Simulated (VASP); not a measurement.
# GaW17Se35 (a cell with a defect) in VASP: single point with PBEsol

Aim: the single point of GaW17Se35 (a cell with a defect) with PBEsol.

All numbers are computed with VASP 6.6.1; they aren't measurements. Logs are shortened: lines on timing, memory, paths and dates and some standing lists are left out, and cuts for length are marked.

**1. The cell of the first run**

The cell holds a defect, 53 atoms: a = 9.750 Å, b = 9.750 Å, c = 12.826 Å, α = 90.00°, β = 90.00°, γ = 120.00°.

**2. Single point, PBEsol**

File INCAR:

```
SYSTEM = GaW17Se35
PREC     = Accurate       ! precision mode
ENCUT    = 400            ! plane-wave cutoff, eV
EDIFF    = 1E-6           ! SCF threshold, eV
ISMEAR   = -1             ! smearing method
SIGMA    = 0.01           ! smearing width, eV
LREAL    = Auto         
LASPH    = .True.         ! aspherical terms in the spheres
NELM     = 120            ! most SCF steps
ALGO     = Normal         ! electronic algorithm
ISIF     = 2              ! what is computed and relaxed
LWAVE    = .False.        ! write WAVECAR
LCHARG   = .False.        ! write CHGCAR
GGA      = PS             ! functional
NBANDS   = 262            ! bands
NELECT   = 460.0        
GGA_COMPAT= .False.
```

File KPOINTS:

```
Automatic mesh
0
Gamma
  1 1 1
  0.25 0.25 0.25
```

File POSCAR:

```
GaW17Se35
1.0
    9.7497821400      0.0000000800      0.0000000000
   -4.8748911500      8.4435589800      0.0000000000
    0.0000000000      0.0000000000     12.8261208300
W Se Ga
17 35 1
Direct
    0.2214462300      0.1106323800      0.7489116600
    0.0928148400      0.2036255200      0.2527028000
    0.2214319200      0.4446510400      0.7496180200
    0.0989459700      0.5491800700      0.2500424200
    0.2216099900      0.7781680200      0.7496511500
    0.1120582200      0.8894384900      0.2523235400
    0.5541123200      0.1107634900      0.7494856400
    0.4479831600      0.2126063600      0.2523849600
    0.5544006900      0.4446471300      0.7496328800
    0.5545078700      0.7777064000      0.7500414500
    0.4619853500      0.9070549000      0.2480800600
    0.8878899600      0.1108172800      0.7496039000
    0.7772149600      0.2199983600      0.2508974100
    0.8885122700      0.4453654700      0.7496166300
    0.7874599800      0.5553214900      0.2493828300
    0.8883958100      0.7780960800      0.7494958600
    0.7924260100      0.9107390300      0.2492857300
    0.1112047600      0.2211346900      0.8816614100
    0.2229053400      0.1117546900      0.3840271900
    0.1111419800      0.2220564100      0.6170118600
    0.2228938900      0.1101550600      0.1208674200
    0.1111219300      0.5555439900      0.8823470300
    0.1113094200      0.5555893200      0.6168679000
    0.2024319500      0.4295109100      0.1152557400
    0.1110371900      0.8884813100      0.8822724100
    0.2363638600      0.7771256300      0.3797463200
    0.1108583000      0.8877966100      0.6163473000
    0.2263728000      0.7769931200      0.1219936200
    0.4433949700      0.2214275100      0.8818878700
    0.5606817500      0.1102142200      0.3898104700
    0.4446683900      0.2222265500      0.6165453100
    0.5567164500      0.1118792900      0.1124352400
    0.4437194600      0.5547607200      0.8826656300
    0.5570814100      0.4517705700      0.3759983100
    0.4444855400      0.5558842900      0.6168189800
    0.5635696700      0.4379506200      0.1160862800
    0.4440843900      0.8883764200      0.8827658200
    0.2163182800      0.4429693500      0.3800743900
    0.4444195900      0.8879429200      0.6169949900
    0.5573901400      0.7750173200      0.1306206800
    0.7771094900      0.2218644900      0.8817145600
    0.8800548500      0.1087027600      0.3919763700
    0.7777250900      0.2224084500      0.6175897700
    0.8846559400      0.1100834500      0.1090481000
    0.7774902500      0.5554110800      0.8821970100
    0.8871782100      0.4439356700      0.3870760800
    0.7773144000      0.5553332300      0.6170030600
    0.8879751900      0.4417490400      0.1135729000
    0.7771563100      0.8878374800      0.8823675200
    0.8802218300      0.7786508000      0.3825411900
    0.7766762200      0.8877932000      0.6171608800
    0.8905270400      0.7798604800      0.1194279800
    0.4250874700      0.5280084500      0.2393636400
```

Potentials or basis: VASP PAW PBE potentials, release 64 (W_sv, Se, Ga_d).

Command:

```sh
cat potpaw_PBE.64/W_sv/POTCAR potpaw_PBE.64/Se/POTCAR potpaw_PBE.64/Ga_d/POTCAR > POTCAR
mpirun -np 1 vasp_std > vasp.out
```

OUTCAR:

```text
SYSTEM = GaW17Se35
   PREC = Accurate
   ENCUT = 400
   EDIFF = 1E-6
   ISMEAR = -1
   LREAL = Auto
   LASPH = .True.
   NELM = 120
   ISIF = 2
   GGA = PS
   NELECT = 460.0

 ion  position               nearest neighbor table
   1  0.221  0.111  0.749-  20 2.52  18 2.52  29 2.53  27 2.54  31 2.54  25 2.54   5 3.24   7 3.24
                            16 3.24   9 3.25  12 3.25   3 3.26
   2  0.093  0.204  0.253-  19 2.53  42 2.54  21 2.54  44 2.55  24 2.60  38 2.60  17 2.89  13 3.16
                             6 3.16  53 3.21   4 3.34   8 3.42
   3  0.221  0.445  0.750-  23 2.53  22 2.53  20 2.53  18 2.54  33 2.54  35 2.54   9 3.25  10 3.25
                            14 3.25   5 3.25  12 3.25   1 3.26
   4  0.099  0.549  0.250-  48 2.50  46 2.51  38 2.52  28 2.53  26 2.55  24 2.56  15 3.07  13 3.17
                             6 3.26   2 3.34
   5  0.222  0.778  0.750-  25 2.52  27 2.53  22 2.54  23 2.54  39 2.54  37 2.54   1 3.24   7 3.24
                            14 3.25  10 3.25  16 3.25   3 3.25
   6  0.112  0.889  0.252-  21 2.51  19 2.53  52 2.53  28 2.54  50 2.57  26 2.58   2 3.16  15 3.21
                             8 3.21  17 3.23   4 3.26  11 3.33
   7  0.554  0.111  0.749-  29 2.53  31 2.53  41 2.53  43 2.54  39 2.54  37 2.54   5 3.24   1 3.24
                            10 3.25   9 3.25  12 3.25  14 3.26
   8  0.448  0.213  0.252-  32 2.52  30 2.53  21 2.54  19 2.54  34 2.57  36 2.58  11 3.05  13 3.17
                            53 3.20   6 3.21  15 3.33   2 3.42
   9  0.554  0.445  0.750-  33 2.53  35 2.53  29 2.54  47 2.54  45 2.54  31 2.54   3 3.25  10 3.25
[... 50 lines left out ...]
  51  0.777  0.888  0.617-  16 2.53  10 2.53  12 2.54
  52  0.891  0.780  0.119-  15 2.53   6 2.53  17 2.56
  53  0.425  0.528  0.239-  24 2.47  34 2.50  36 2.51  40 2.51  38 2.53   8 3.20   2 3.21

  LATTYP: Found a hexagonal cell.
 ALAT       =     9.7497821400
 C/A-ratio  =     1.3155289673

  Lattice vectors:

 A1 = (   9.7497821400,   0.0000000800,   0.0000000000)
 A2 = (  -4.8748911500,   8.4435589800,   0.0000000000)
 A3 = (   0.0000000000,   0.0000000000,  12.8261208300)

Analysis of symmetry for initial positions (statically):
=====================================================================
 Subroutine PRICEL returns:
 Original cell was already a primitive cell.

 Routine SETGRP: Setting up the symmetry group for a
 hexagonal supercell.

 Subroutine GETGRP returns: Found  1 space group operations
 (whereof  1 operations were pure point group operations)
 out of a pool of 24 trial point group operations.

The static configuration has the point symmetry C_1 .

Analysis of symmetry for dynamics (positions and initial velocities):
[... 200 lines left out ...]
   ISIF   =      2    stress and relaxation
   ISYM   =      2    0-nonsym 1-usesym 2-fastsym
   POTIM  = 0.5000    time-step for ionic-motion
   TEBEG  =    0.0;   TEEND  =   0.0 temperature during run
   PSTRESS=    0.0 pullay stress
   NELECT =     460.0000    total number of electrons
   NUPDOWN=      -1.0000    fix difference up-down
   EMIN   =  10.00;   EMAX   =-10.00  energy-range for DOS
   EFERMI =   0.00;   METHOD = LEGACY
   ISMEAR =    -1;   SIGMA  =   0.01  broadening in eV -4-tet -1-fermi 0-gaus
   EFERMI_NEDOS =   21; number of points for ismear=-14 and -15
   IALGO  =     38    algorithm
   IMIX   =      4    mixing-type and parameters
     AMIX     =   0.40;   BMIX     =  1.00
     AMIX_MAG =   1.60;   BMIX_MAG =  1.00
  volume/ion in A,a.u.               =      19.92       134.44
  Fermi-wavevector in a.u.,A,eV,Ry     =   1.241049  2.345242 20.955721  1.540202
  Thomas-Fermi vector in A             =   2.375463
   LORBIT       =      0    0 simple, 1 ext, 2 COOP (PROOUT), +10 PAW based schemes
   GGA     = PS    functional components
   LHFCALC =     F    Hartree Fock is set to
   AEXX    =    0.0000 exact exchange contribution
   IVDW    =     0    specifies the selected vdW correction
   LEPSILON=     F    determine dielectric tensor
   LRPA    =     F    only Hartree local field effects (RPA)
 non-spin polarized calculation
  energy-cutoff  :      400.00
  volume of cell :     1055.88
 maximum number of plane-waves:     19189
   NGX = 31   NGY = 31   NGZ = 41

 number of electron     460.0000015 magnetization

 Free energy of the ion-electron system (eV)
  ---------------------------------------------------
  ext. energy  EPLUGINS =         0.00000000
  ---------------------------------------------------
  free energy    TOTEN  =      -405.33111084 eV

  energy without entropy =     -405.33111073  energy(sigma->0) =     -405.33111078

 E-fermi :   6.1393     XC(G=0): -10.9837

 val. band max:        5.9990296177   @ k =  -0.2500   0.5000   0.2500
 cond. band min:       6.2887596368   @ k =   0.2500   0.5000   0.2500
 fundamental gap:      0.2897300191
 Fermi energy:         6.1392670048

 k-point     1 :       0.2500    0.2500    0.2500
  band No.  band energies     occupation
      1     -68.3428      2.00000
      2     -68.3284      2.00000
      3     -68.2668      2.00000
      4     -68.2105      2.00000
      5     -68.1990      2.00000
      6     -68.1834      2.00000
[... 1459 lines left out ...]
    241       7.9749      0.00000
    242       8.0303      0.00000
 [bands above 242 left out]

------------------------ aborting loop because EDIFF is reached ----------------------------------------

  FORCE on cell =-STRESS in cart. coord.  units (eV):
  Direction    XX          YY          ZZ          XY          YZ          ZX
  --------------------------------------------------------------------------------------
  -------------------------------------------------------------------------------------
  Total       -5.4169799     -5.0970897    -17.7608093     -0.3341038      0.9350300     -0.0915513
  in kB       -8.2196253     -7.7342299    -26.9499245     -0.5069629      1.4187973     -0.1389182
  external PRESSURE =     -14.3012599 kB  Pullay stress =       0.0000000 kB

 VOLUME and BASIS-vectors are now :
 -----------------------------------------------------------------------------
  energy-cutoff  :      400.00
  volume of cell :     1055.88
      direct lattice vectors                 reciprocal lattice vectors
     9.749782140  0.000000080  0.000000000     0.102566394  0.059216736  0.000000000
    -4.874891150  8.443558980  0.000000000    -0.000000001  0.118433471  0.000000000
     0.000000000  0.000000000 12.826120830     0.000000000  0.000000000  0.077965896

 POSITION                                       TOTAL-FORCE (eV/Angst)
 -----------------------------------------------------------------------------------
      1.61973      0.93413      9.60563         0.126162     -0.085262      0.018700
     -0.08773      1.71932      3.24120        -0.236216      0.304950     -0.115985
     -0.00871      3.75444      9.61469         0.151839     -0.073097     -0.000991
     -1.71249      4.63703      3.20707        -0.176611      0.142653     -0.011440
     -1.63284      6.57051      9.61512         0.147349     -0.090817     -0.008633
     -3.24337      7.51003      3.23633         0.101919      0.022112     -0.066648
[... 45 lines left out ...]
      4.88071      6.58480      1.53180         0.053534     -0.026668      0.235317
      1.57053      4.45827      3.07011        -0.010567     -0.083742      0.002260
 -----------------------------------------------------------------------------------
    total drift:                               -0.036111      0.019451      0.002071

  FREE ENERGIE OF THE ION-ELECTRON SYSTEM (eV)
  ---------------------------------------------------
  free  energy   TOTEN  =      -405.3311108364 eV

  energy  without entropy=     -405.3311107268  energy(sigma->0) =     -405.33111078
```

It took 63 min on 1 thread of AMD EPYC 7R43 (Zen 3), shared host; peak memory 1.1 GiB.

Results:

```yaml
Free_energy: -405.3311 eV
Largest_force: 0.466 eV/Å
```

Forces on the atoms (eV/Å):
```
W    0.126 -0.085  0.019
W   -0.236  0.305 -0.116
W    0.152 -0.073 -0.001
W   -0.177  0.143 -0.011
W    0.147 -0.091 -0.009
W    0.102  0.022 -0.067
W    0.148 -0.074  0.009
W   -0.067 -0.289  0.037
W    0.163 -0.087 -0.009
W    0.126 -0.086  0.004
W   -0.375  0.275  0.011
W    0.161 -0.096 -0.003
W    0.026 -0.028 -0.028
W    0.142 -0.088  0.020
W    0.128  0.050  0.014
W    0.145 -0.075  0.005
W   -0.383 -0.065 -0.245
Se  -0.079  0.031 -0.199
Se   0.112 -0.012 -0.244
Se  -0.087  0.016  0.195
Se   0.052 -0.043  0.234
Se  -0.068  0.034 -0.221
Se  -0.072  0.034  0.218
Se  -0.038  0.060  0.253
Se  -0.078  0.046 -0.215
Se  -0.043  0.007 -0.156
Se  -0.084  0.054  0.216
Se   0.026  0.026  0.175
Se  -0.070  0.040 -0.211
Se   0.034 -0.026 -0.232
Se  -0.095  0.033  0.230
Se   0.124 -0.062  0.129
Se  -0.070  0.035 -0.232
Se   0.198  0.000 -0.136
Se  -0.084  0.021  0.254
Se   0.080 -0.059  0.166
Se  -0.060  0.036 -0.224
Se  -0.010 -0.082 -0.297
Se  -0.089  0.053  0.238
Se   0.154  0.032  0.280
Se  -0.041  0.042 -0.206
Se   0.078  0.044 -0.158
Se  -0.061  0.003  0.192
Se   0.114  0.009  0.311
Se  -0.067  0.057 -0.217
Se   0.044 -0.053 -0.155
Se  -0.069  0.054  0.211
Se  -0.038 -0.060  0.137
Se  -0.054  0.076 -0.197
Se   0.015 -0.063 -0.237
Se  -0.047  0.070  0.229
Se   0.054 -0.027  0.235
Ga  -0.011 -0.084  0.002
```

Caveat: the cell carries a net charge on a neutralising background, which shifts energy and pressure; the cell is charged against a uniform background, so pressure and absolute levels hang on convention; the PAW data sets were made with another functional, which shifts forces and pressure a little; spin-orbit coupling is left out, which moves the levels of the heavy elements.
